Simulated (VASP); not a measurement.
C:

```
C
1.0
     2.99664    0.00000    0.00000
    -1.49832    2.59517    0.00000
     0.00000    0.00000    4.95697
C
4
Direct
  0.33333 0.66667 0.06303
  0.66667 0.33333 0.56303
  0.33333 0.66667 0.43697
  0.66667 0.33333 0.93697
```

| Quantity | Value |
| --- | --- |
| Program | VASP 6.6.1 |
| Task | relaxation of cell and atoms |
| Functional | LDA |
| Potentials or basis | VASP PAW LDA potentials, release 64 (C) |
| Cutoff | 600 eV |
| k mesh | 6 × 6 × 4 |
| Occupations | gaussian, width 0.1 eV |
| Spin | no spin polarisation |

At the start: pressure -87.3 GPa; volume 9.64 Å³/atom.

Problem. Where does the relaxation end?

Solution. Over 9 steps the energy falls by 1784.7 meV/atom and the volume is 5.54 Å³/atom (-42.6 %); space group P6_3/mmc (No. 194, to 0.1 Å) before and after.

The path:
| step | energy change (eV) | largest force (eV/Å) | pressure (GPa) | volume (Å³) |
| --- | --- | --- | --- | --- |
| 1 | 0.0000 | 0.2938 | -87.27 | 38.55 |
| 2 | -3.1219 | 1.7295 | 267.86 | 16.05 |
| 3 | -7.1183 | 0.3335 | -9.89 | 22.65 |
| 4 | -7.1321 | 0.3748 | -2.85 | 22.29 |
| 5 | -7.1320 | 0.4075 | 2.80 | 22.02 |
| 6 | -7.1122 | 0.9555 | 3.63 | 21.96 |
| 7 | -7.1373 | 0.0165 | 3.01 | 22.00 |
| 8 | -7.1376 | 0.0112 | -2.64 | 22.27 |
| 9 | -7.1388 | 0.0008 | 0.01 | 22.14 |

Final structure:
```xyz
4
Lattice="2.4854 0.0000 0.0000 -1.2427 2.1524 0.0000 0.0000 0.0000 4.1390" Properties=species:S:1:pos:R:3 pbc="T T T"
C     0.0000    1.4350    0.2599
C     1.2427    0.7175    2.3294
C     0.0000    1.4350    1.8096
C     1.2427    0.7175    3.8791
```

Caveat: the volume moved by over 15 % at a fixed basis, so the end points are rough.

Time and hardware: the LDA cell relaxation behind this (4 atoms in its input) took 27 s of wall time on one MPI rank of AMD EPYC 9R45 (Zen 5). The command was `mpirun -np 1 vasp_std > vasp.out`. The host was shared with other jobs.
